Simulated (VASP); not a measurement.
# GePt (R-3m) in VASP: further runs

The runs below take GePt through single point, with PBE.

All numbers are computed with VASP 6.6.1; they aren't measurements. Logs are shortened: lines on timing, memory, paths and dates and some standing lists are left out, and cuts for length are marked.

## Step 1: The cell of the first run

Symmetry: R-3m, No. 166, trigonal system. Conventional cell: a = 2.847 Å, b = 2.847 Å, c = 13.603 Å, α = 90.00°, β = 90.00°, γ = 120.00°. Ge (site symmetry -3m) has 6 Pt at 2.80 Å and 6 Ge at 2.85 Å within 3.7 Å. Within 3.7 Å of Pt (site symmetry -3m) lie 6 Ge at 2.80 Å and 6 Pt at 2.85 Å.

## Step 2: Single point, PBE

Contents of INCAR:

```
SYSTEM = GePt
ALGO = Normal
EDIFF = 1E-6
ENCUT = 520
GGA = PE
ISIF = 2
ISMEAR = 0
LASPH = .TRUE.
LCHARG = .TRUE.
LELF = .TRUE.
LREAL = .FALSE.
LVHAR = .TRUE.
LWAVE = .FALSE.
NBANDS = 19
NELM = 60
PREC = Accurate
SIGMA = 0.1
```

Contents of KPOINTS:

```
k-points
0
G
  9 9 9
  0 0 0
```

Contents of POSCAR:

```
GePt
1.0
    1.4235613089      0.8218935049      4.5343063913
   -1.4235613089      0.8218935049      4.5343063913
    0.0000000000     -1.6437870098      4.5343063913
Ge Pt
1 1
Direct
    0.0000000000      0.0000000000      0.0000000000
    0.5000000000      0.5000000000      0.5000000000
```

Potentials or basis: VASP PAW PBE potentials, release 64 (Ge_d, Pt).

Launch:

```bash
> cat potpaw_PBE.64/Ge_d/POTCAR potpaw_PBE.64/Pt/POTCAR > POTCAR
> mpirun -np 1 vasp_std > vasp.out
```

OUTCAR:

```text
SYSTEM = GePt
   EDIFF = 1E-6
   ENCUT = 520
   GGA = PE
   ISIF = 2
   ISMEAR = 0
   LASPH = .TRUE.
   LREAL = .FALSE.
   NELM = 60
   PREC = Accurate

 ion  position               nearest neighbor table
   1  0.000  0.000  0.000-   2 2.80   2 2.80   2 2.80   2 2.80   2 2.80   2 2.80
   2  0.500  0.500  0.500-   1 2.80   1 2.80   1 2.80   1 2.80   1 2.80   1 2.80

  LATTYP: Found a trigonal (rhomboedric) cell.
 ALAT       =     4.8230664710
 COS(alpha) =     0.8257648184

  Lattice vectors:

 A1 = (   1.4235613089,   0.8218935049,   4.5343063913)
 A2 = (  -1.4235613089,   0.8218935049,   4.5343063913)
 A3 = (   0.0000000000,  -1.6437870098,   4.5343063913)

Analysis of symmetry for initial positions (statically):
=====================================================================
 Subroutine PRICEL returns:
 Original cell was already a primitive cell.

 Routine SETGRP: Setting up the symmetry group for a
 trigonal (rhombohedral) supercell.

 Subroutine GETGRP returns: Found 12 space group operations
 (whereof 12 operations were pure point group operations)
 out of a pool of 12 trial point group operations.

The static configuration has the point symmetry D_3d.

Analysis of symmetry for dynamics (positions and initial velocities):
=====================================================================
 Subroutine PRICEL returns:
 Original cell was already a primitive cell.

 Routine SETGRP: Setting up the symmetry group for a
 trigonal (rhombohedral) supercell.

 Subroutine GETGRP returns: Found 12 space group operations
 (whereof 12 operations were pure point group operations)
 out of a pool of 12 trial point group operations.

The dynamic configuration has the point symmetry D_3d.

 Subroutine INISYM returns: Found 12 space group operations
 (whereof 12 operations are pure point group operations),
 and found     1 'primitive' translations

----------------------------------------------------------------------------------------

                                     Primitive cell

  volume of cell :      31.8313

  direct lattice vectors                    reciprocal lattice vectors
     1.423561309  0.821893505  4.534306391     0.351231799  0.202783774  0.073513632
    -1.423561309  0.821893505  4.534306391    -0.351231799  0.202783774  0.073513632
     0.000000000 -1.643787010  4.534306391     0.000000000 -0.405567548  0.073513632

  length of vectors
     4.823066471  4.823066471  4.823066471     0.412176285  0.412176285  0.412176285

  position of ions in fractional coordinates (direct lattice)
     0.000000000  0.000000000  0.000000000
     0.500000000  0.500000000  0.500000000

  ion indices of the primitive-cell ions
   primitive index   ion index
                 1           1
                 2           2

----------------------------------------------------------------------------------------

 KPOINTS: k-points

Automatic generation of k-mesh.
 Grid dimensions read from file:
 generate k-points for:    9    9    9

 Generating k-lattice:

  Cartesian coordinates                     Fractional coordinates (reciprocal lattice)
     0.039025755  0.022531530  0.008168181     0.111111111  0.000000000  0.000000000
    -0.039025755  0.022531530  0.008168181     0.000000000  0.111111111  0.000000000
     0.000000000 -0.045063061  0.008168181     0.000000000  0.000000000  0.111111111

  Length of vectors
     0.045797365  0.045797365  0.045797365

  Shift w.r.t. Gamma in fractional coordinates (k-lattice)
     0.000000000  0.000000000  0.000000000

 Subroutine IBZKPT returns following result:
 ===========================================

 Found     85 irreducible k-points:

 Following reciprocal coordinates:
            Coordinates               Weight
  0.000000  0.000000  0.000000      1.000000
  0.111111  0.000000 -0.000000      6.000000
  0.222222 -0.000000 -0.000000      6.000000
  0.333333  0.000000  0.000000      6.000000
  0.444444 -0.000000 -0.000000      6.000000
  0.111111  0.111111 -0.000000      6.000000
[... 16 lines left out ...]
 -0.333333  0.333333  0.000000      6.000000
  0.444444  0.444444  0.000000      6.000000
 [... further k-points ...]
   k-points           NKPTS =     85   k-points in BZ     NKDIM =     85   number of bands    NBANDS=     19
   number of dos      NEDOS =    301   number of ions     NIONS =      2
   total plane-waves  NPLWV =  46656
   dimension x,y,z NGX =    36 NGY =   36 NGZ =   36
   dimension x,y,z NGXF=    72 NGYF=   72 NGZF=   72
   ions per type =               1   1
   NGX,Y,Z   is equivalent  to a cutoff of  12.41, 12.41, 12.41 a.u.
   NGXF,Y,Z  is equivalent  to a cutoff of  24.82, 24.82, 24.82 a.u.
 SYSTEM =  GePt
   PREC   = accura    normal or accurate (medium, high low for compatibility)
   ISTART =      0    job   : 0-new  1-cont  2-samecut
   ICHARG =      2    charge: 1-file 2-atom 10-const
   ISPIN  =      1    spin polarized calculation?
   LNONCOLLINEAR =      F non collinear calculations
   LSORBIT =      F    spin-orbit coupling
   LASPH  =      T    aspherical Exc in radial PAW
   ENCUT  =  520.0 eV  38.22 Ry    6.18 a.u.   8.97  8.97  8.97*2*pi/ulx,y,z
   NELM   =     60;   NELMIN=  2; NELMDL= -5     # of ELM steps
   EDIFF  = 0.1E-05   stopping-criterion for ELM
   LREAL  =      F    real-space projection
   EDIFFG = 0.1E-04   stopping-criterion for IOM
   NSW    =      0    number of steps for IOM
   IBRION =     -1    ionic relax: 0-MD 1-quasi-New 2-CG
   NFREE  =      0    steps in history (QN), initial steepest desc. (CG)
   ISIF   =      2    stress and relaxation
   ISYM   =      2    0-nonsym 1-usesym 2-fastsym
   POTIM  = 0.5000    time-step for ionic-motion
   TEBEG  =    0.0;   TEEND  =   0.0 temperature during run
   PSTRESS=    0.0 pullay stress
   NELECT =      24.0000    total number of electrons
   NUPDOWN=      -1.0000    fix difference up-down
   EMIN   =  10.00;   EMAX   =-10.00  energy-range for DOS
   EFERMI =   0.00;   METHOD = LEGACY
   ISMEAR =     0;   SIGMA  =   0.10  broadening in eV -4-tet -1-fermi 0-gaus
   EFERMI_NEDOS =   21; number of points for ismear=-14 and -15
   IALGO  =     38    algorithm
   IMIX   =      4    mixing-type and parameters
     AMIX     =   0.40;   BMIX     =  1.00
     AMIX_MAG =   1.60;   BMIX_MAG =  1.00
  volume/ion in A,a.u.               =      15.92       107.40
  Fermi-wavevector in a.u.,A,eV,Ry     =   1.490026  2.815742 30.207365  2.220179
  Thomas-Fermi vector in A             =   2.602860
   LORBIT       =      0    0 simple, 1 ext, 2 COOP (PROOUT), +10 PAW based schemes
   GGA     = PE    functional components
   LHFCALC =     F    Hartree Fock is set to
   AEXX    =    0.0000 exact exchange contribution
   IVDW    =     0    specifies the selected vdW correction
   LEPSILON=     F    determine dielectric tensor
   LRPA    =     F    only Hartree local field effects (RPA)
 non-spin polarized calculation
 Gauss-broadening in eV      SIGMA  =   0.10
  energy-cutoff  :      520.00
  volume of cell :       31.83
 maximum number of plane-waves:       868
   NGX = 17   NGY = 17   NGZ = 17

 number of electron      23.9999994 magnetization

 Free energy of the ion-electron system (eV)
  ---------------------------------------------------
  ext. energy  EPLUGINS =         0.00000000
  ---------------------------------------------------
  free energy    TOTEN  =       -10.74920207 eV

  energy without entropy =      -10.74316917  energy(sigma->0) =      -10.74618562

 E-fermi :   9.8314     XC(G=0): -12.6647

 val. band max:        9.8256281192   @ k =  -0.3333   0.4444   0.2222
 cond. band min:       9.8555130951   @ k =  -0.1111   0.4444   0.1111
 fundamental gap:      0.0298849759
 Fermi energy:         9.8313696681

 k-point     1 :       0.0000    0.0000    0.0000
  band No.  band energies     occupation
      1     -15.3103      2.00000
      2     -15.3103      2.00000
      3     -15.2894      2.00000
      4     -15.1976      2.00000
      5     -15.1976      2.00000
      6      -3.5437      2.00000
[... 11 lines left out ...]
     18      25.0961      0.00000
     19      25.4159      0.00000

 k-point     2 :       0.1111    0.0000   -0.0000
  band No.  band energies     occupation
      1     -15.3148      2.00000
      2     -15.2949      2.00000
      3     -15.2780      2.00000
      4     -15.2063      2.00000
      5     -15.1995      2.00000
      6      -3.2173      2.00000
[... 11 lines left out ...]
     18      26.2300      0.00000
     19      26.5691      0.00000

 k-point     3 :       0.2222   -0.0000   -0.0000
  band No.  band energies     occupation
      1     -15.3294      2.00000
      2     -15.2556      2.00000
      3     -15.2462      2.00000
      4     -15.2281      2.00000
      5     -15.2042      2.00000
      6      -2.2528      2.00000
[... 11 lines left out ...]
     18      25.0676      0.00000
     19      25.7832      0.00000

 k-point     4 :       0.3333    0.0000    0.0000
  band No.  band energies     occupation
      1     -15.3470      2.00000
      2     -15.2526      2.00000
      3     -15.2114      2.00000
      4     -15.2100      2.00000
      5     -15.2087      2.00000
      6      -0.6934      2.00000
[... 11 lines left out ...]
     18      22.9217      0.00000
     19      22.9418      0.00000

 k-point     5 :       0.4444   -0.0000   -0.0000
  band No.  band energies     occupation
      1     -15.3587      2.00000
      2     -15.2684      2.00000
      3     -15.2132      2.00000
      4     -15.1869      2.00000
      5     -15.1809      2.00000
      6       1.3700      2.00000
[... 11 lines left out ...]
     18      19.0551      0.00000
     19      21.5410      0.00000
[... 334 lines left out ...]
      2     -15.2643      2.00000
      3     -15.2185      2.00000
      4     -15.2153      2.00000
      5     -15.1847      2.00000
      6       0.4129      2.00000
[... 11 lines left out ...]
     18      22.3403      0.00000
     19      24.7553      0.00000

 k-point    22 :      -0.4444    0.3333    0.0000
  band No.  band energies     occupation
      1     -15.3008      2.00000
      2     -15.2627      2.00000
      3     -15.2328      2.00000
      4     -15.2242      2.00000
      5     -15.1876      2.00000
      6       1.7192      2.00000
[... 11 lines left out ...]
     18      21.4224      0.00000
     19      24.9493      0.00000

 k-point    23 :      -0.3333    0.3333    0.0000
  band No.  band energies     occupation
      1     -15.2552      2.00000
      2     -15.2530      2.00000
      3     -15.2490      2.00000
      4     -15.2479      2.00000
      5     -15.1965      2.00000
      6       2.7486      2.00000
[... 11 lines left out ...]
     18      21.3023      0.00000
     19      24.3678      0.00000

 k-point    24 :       0.4444    0.4444    0.0000
  band No.  band energies     occupation
      1     -15.3597      2.00000
      2     -15.2736      2.00000
      3     -15.2149      2.00000
      4     -15.1892      2.00000
      5     -15.1809      2.00000
      6       0.9118      2.00000
[... 11 lines left out ...]
     18      23.7415      0.00000
     19      24.3958      0.00000

 [... further k-points ...]

------------------------ aborting loop because EDIFF is reached ----------------------------------------

  FORCE on cell =-STRESS in cart. coord.  units (eV):
  Direction    XX          YY          ZZ          XY          YZ          ZX
  --------------------------------------------------------------------------------------
  -------------------------------------------------------------------------------------
  Total        1.7062697      1.7062697     -1.6708796      0.0000000      0.0000000      0.0000000
  in kB       85.8824498     85.8824498    -84.1011439      0.0000000      0.0000000      0.0000000
  external PRESSURE =      29.2212519 kB  Pullay stress =       0.0000000 kB

 VOLUME and BASIS-vectors are now :
 -----------------------------------------------------------------------------
  energy-cutoff  :      520.00
  volume of cell :       31.83
      direct lattice vectors                 reciprocal lattice vectors
     1.423561309  0.821893505  4.534306391     0.351231799  0.202783774  0.073513632
    -1.423561309  0.821893505  4.534306391    -0.351231799  0.202783774  0.073513632
     0.000000000 -1.643787010  4.534306391     0.000000000 -0.405567548  0.073513632

 POSITION                                       TOTAL-FORCE (eV/Angst)
 -----------------------------------------------------------------------------------
      0.00000      0.00000      0.00000        -0.000000      0.000000     -0.000000
      0.00000      0.00000      6.80146         0.000000     -0.000000      0.000000
 -----------------------------------------------------------------------------------
    total drift:                                0.000000      0.000000     -0.000000

  FREE ENERGIE OF THE ION-ELECTRON SYSTEM (eV)
  ---------------------------------------------------
  free  energy   TOTEN  =       -10.7492020668 eV

  energy  without entropy=      -10.7431691669  energy(sigma->0) =      -10.74618562
```

Run time: 87 s. Hardware: 1 thread of Intel Xeon (Emerald Rapids), shared host; peak memory 0.23 GiB.

Results:

- Free energy: -10.7492 eV
- Pressure: 2.9 GPa
- Band gap on the k mesh: zero (bands 12 and 13 overlap by 0.79 eV)

Stress tensor (GPa, compression positive):
```
 8.59  0.00  0.00
 0.00  8.59  0.00
 0.00  0.00 -8.41
```

Levels at points of the mesh, in eV from the Fermi level:
```csv
k point,band 8,band 9,band 10,band 11,band 12,band 13,band 14,band 15,band 16,band 17
"(0.00, 0.00, 0.00)",-4.20,-3.45,-3.45,-1.82,-1.82,-0.06,8.77,8.77,13.41,14.98
```

Caveat: the stress differs along the axes, from -8 to 9 GPa; spin-orbit coupling is left out, which moves the levels of the heavy elements.

## Step 3: Single point, PBE

This run uses another cell than the first one, of 16.24 Å³/atom.

Contents of INCAR:

```
SYSTEM = GePt
PREC = Accurate ; ENCUT = 520
EDIFF = 1E-6 ; ISMEAR = 0
SIGMA = 0.1 ; LREAL = .False.
LASPH = .True. ; NELM = 100
ALGO = Normal ; ISIF = 2
LWAVE = .False. ; LCHARG = .False.
GGA = PE ; NBANDS = 19
```

Contents of KPOINTS:

```
Automatic mesh
0
Gamma
  18 18 18
  0 0 0
```

Contents of POSCAR:

```
GePt
1.0
    1.5256303039      0.8808230666      4.0281759997
   -1.5256303039      0.8808230666      4.0281759997
    0.0000000000     -1.7616461333      4.0281759997
Ge Pt
1 1
Direct
    0.0000000000      0.0000000000      0.0000000000
    0.5000000000      0.5000000000      0.5000000000
```

Potentials or basis: VASP PAW PBE potentials, release 64 (Ge_d, Pt).

Launch:

```bash
> cat potpaw_PBE.64/Ge_d/POTCAR potpaw_PBE.64/Pt/POTCAR > POTCAR
> mpirun -np 1 vasp_std > vasp.out
```

OUTCAR:

```text
SYSTEM = GePt
   PREC = Accurate
   ENCUT = 520
   EDIFF = 1E-6
   ISMEAR = 0
   LREAL = .False.
   LASPH = .True.
   NELM = 100
   ISIF = 2
   GGA = PE

 ion  position               nearest neighbor table
   1  0.000  0.000  0.000-   2 2.68   2 2.68   2 2.68   2 2.68   2 2.68   2 2.68
   2  0.500  0.500  0.500-   1 2.68   1 2.68   1 2.68   1 2.68   1 2.68   1 2.68

  LATTYP: Found a trigonal (rhomboedric) cell.
 ALAT       =     4.3965439817
 COS(alpha) =     0.7591726734

  Lattice vectors:

 A1 = (   1.5256303039,   0.8808230666,   4.0281759997)
[... 716 lines left out ...]

  FORCE on cell =-STRESS in cart. coord.  units (eV):
  Direction    XX          YY          ZZ          XY          YZ          ZX
  --------------------------------------------------------------------------------------
  -------------------------------------------------------------------------------------
  Total        0.0080302      0.0080302      0.0125144      0.0000000     -0.0000000      0.0000000
  in kB        0.3961335      0.3961335      0.6173377      0.0000000     -0.0000000      0.0000000
  external PRESSURE =       0.4698682 kB  Pullay stress =       0.0000000 kB

 VOLUME and BASIS-vectors are now :
 -----------------------------------------------------------------------------
  energy-cutoff  :      520.00
  volume of cell :       32.48
      direct lattice vectors                 reciprocal lattice vectors
     1.525630304  0.880823067  4.028176000     0.327733396  0.189216964  0.082750439
    -1.525630304  0.880823067  4.028176000    -0.327733396  0.189216964  0.082750439
     0.000000000 -1.761646133  4.028176000     0.000000000 -0.378433928  0.082750439

 POSITION                                       TOTAL-FORCE (eV/Angst)
 -----------------------------------------------------------------------------------
      0.00000      0.00000      0.00000         0.000000     -0.000000      0.000000
      0.00000     -0.00000      6.04226         0.000000      0.000000     -0.000000
 -----------------------------------------------------------------------------------
    total drift:                                0.000000      0.000000      0.000000

  FREE ENERGIE OF THE ION-ELECTRON SYSTEM (eV)
  ---------------------------------------------------
  free  energy   TOTEN  =       -10.9644749474 eV

  energy  without entropy=      -10.9562271228  energy(sigma->0) =      -10.96035104
```

OSZICAR:

```text
N       E                     dE             d eps       ncg     rms          rms(c)
DAV:   1     0.161542628812E+03    0.16154E+03   -0.12153E+04 26297   0.311E+03
DAV:   2     0.571058086455E+01   -0.15583E+03   -0.14898E+03 22547   0.576E+02
DAV:   3    -0.110613694765E+02   -0.16772E+02   -0.16589E+02 24642   0.108E+02
DAV:   4    -0.114096721586E+02   -0.34830E+00   -0.34804E+00 24892   0.155E+01
DAV:   5    -0.114153775509E+02   -0.57054E-02   -0.57051E-02 24399   0.222E+00    0.946E+00
DAV:   6    -0.110654896384E+02    0.34989E+00   -0.31744E+00 23603   0.945E+00    0.553E+00
DAV:   7    -0.109816963275E+02    0.83793E-01   -0.39179E-01 27984   0.548E+00    0.305E+00
DAV:   8    -0.109650629321E+02    0.16633E-01   -0.36879E-02 27919   0.177E+00    0.450E-01
DAV:   9    -0.109645392445E+02    0.52369E-03   -0.18955E-03 28732   0.616E-01    0.130E-01
DAV:  10    -0.109644760442E+02    0.63200E-04   -0.53978E-04 29348   0.293E-01    0.205E-02
DAV:  11    -0.109644744369E+02    0.16072E-05   -0.30475E-05 28204   0.846E-02    0.834E-03
DAV:  12    -0.109644749474E+02   -0.51046E-06   -0.25438E-06 15444   0.125E-02
   1 F= -.10964475E+02 E0= -.10960351E+02  d E =-.824782E-02
```

stdout:

```text
POSCAR found type information on POSCAR GePt
 POSCAR found :  2 types and       2 ions
 scaLAPACK will be used
 LDA part: xc-table for (Slater+PW92), standard interpolation
 POSCAR, INCAR and KPOINTS ok, starting setup
 FFT: planning ... GRIDC
 FFT: planning ... GRID_SOFT
 FFT: planning ... GRID
 WAVECAR not read
 entering main loop
```

Run time: 8.5 min. Hardware: 1 thread of Intel Xeon (Emerald Rapids), shared host; peak memory 0.51 GiB.

Results:

```yaml
Free_energy: -10.9645 eV
Pressure: 0.0 GPa
Band_gap_on_the_k_mesh: zero (bands 12 and 13 overlap by 1.11 eV)
```

Caveat: spin-orbit coupling is left out, which moves the levels of the heavy elements.

The gap in the log of VASP goes by the Fermi energy; the results here count the filled bands.